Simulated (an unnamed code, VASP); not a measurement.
**LiF in VASP and in the unnamed code**

```
Li F
1.0
     0.00000    2.16505    2.01400
     2.01400    0.00000    2.01400
     2.01400    2.16505    0.00000
Li F
1 1
Direct
  0.00000 0.00000 0.00000
  0.50000 0.50000 0.50000
```

Change from the starting cell: strain +0.0750 x Voigt [0, 1, 0, 0, 0, 0], atoms carried along.

Alike in both runs: task single point; functional r2SCAN; k mesh 10 × 10 × 10; occupations gaussian, width 0.05 eV; no spin polarisation.

|  | VASP | unnamed code |
| --- | --- | --- |
| version | VASP 6.6.1 | unnamed code |
| potentials or method | VASP PAW PBE potentials, release 64 (Li_sv, F_h) | scalar-relativistic, plane waves, PAW |
| plane-wave cutoff (eV) | 1490 | 500 |
| valence electrons in the cell | 10 | 10 |

|  | VASP | unnamed code | unnamed code less VASP |
| --- | --- | --- | --- |
| gap on the k mesh at the Fermi level (eV) | 9.50 | 9.33 | -0.174 |
| least direct gap on the mesh (eV) | 9.50 | 9.33 | -0.174 |
| pressure (GPa) | -6.7 | -5.7 | +0.99 |
| traceless stress, the component that is largest in VASP (GPa) | -1.91 | -1.92 | -0.010 |

VASP's potentials were made for PBE, not for r2SCAN.

Cost of the runs:

|  | VASP | unnamed code |
| --- | --- | --- |
| wall time | not given | 2.3 s |
| run on | 1 core | 1 thread |
| processor | Intel Xeon Platinum 8488C (Sapphire Rapids) | Arm Neoverse V2 |
| launch command | `mpirun -np 1 vasp_std > vasp.out` | `dft run input.yaml --threads 1 --pin off --max-ram 2560MiB --backend cpu --events-out ev --progress --plain --runs-dir out` |

Each time is that of a single run on a shared host, so it is rough. A run may also have computed things that aren't shown. The unnamed code was a development build.
